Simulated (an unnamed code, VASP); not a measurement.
One calculation of Pt, two programs

```xyz
1
Lattice="0.0000 1.9474 1.9474 1.9474 0.0000 1.9474 1.9474 1.9474 0.0000" Properties=species:S:1:pos:R:3 pbc="T T T"
Pt    0.0000    0.0000    0.0000
```

Alike in both runs: task single point; functional LDA; k mesh 14 × 14 × 14; occupations methfessel-paxton of order 1, width 0.6 eV; no spin polarisation.

|  | VASP | unnamed code |
| --- | --- | --- |
| version | VASP 6.6.1 | unnamed code |
| potentials or method | VASP PAW LDA potentials, release 64 (Pt), cutoff 520 eV | plane waves (420 eV) with PAW, scalar-relativistic |
| valence electrons in the cell | 10 | 18 |

The unnamed code gave:

* pressure (GPa): 0.0

Q: What did VASP give for the same quantities?

A: Pressure (GPa): 0.7.

LDA's correlation is that of Perdew and Zunger in VASP and of Perdew and Wang (1992) in the unnamed code. VASP's potentials hold 10 valence electrons a cell and the unnamed code's 18, so a difference there can come from the potentials and not from the codes.

Spin-orbit coupling is off throughout.

Run times:

- unnamed code: 0.6 s of wall time on 2 threads of an Arm Neoverse V2, started by `dft run input.yaml --threads 2 --pin off --max-ram 5120MiB --backend cpu --events-out ev --progress --plain --runs-dir out`.

Each time is that of a single run on a shared host, so it is rough. A run may also have computed things that aren't shown. The unnamed code was a development build. These times show the scale of the cost.
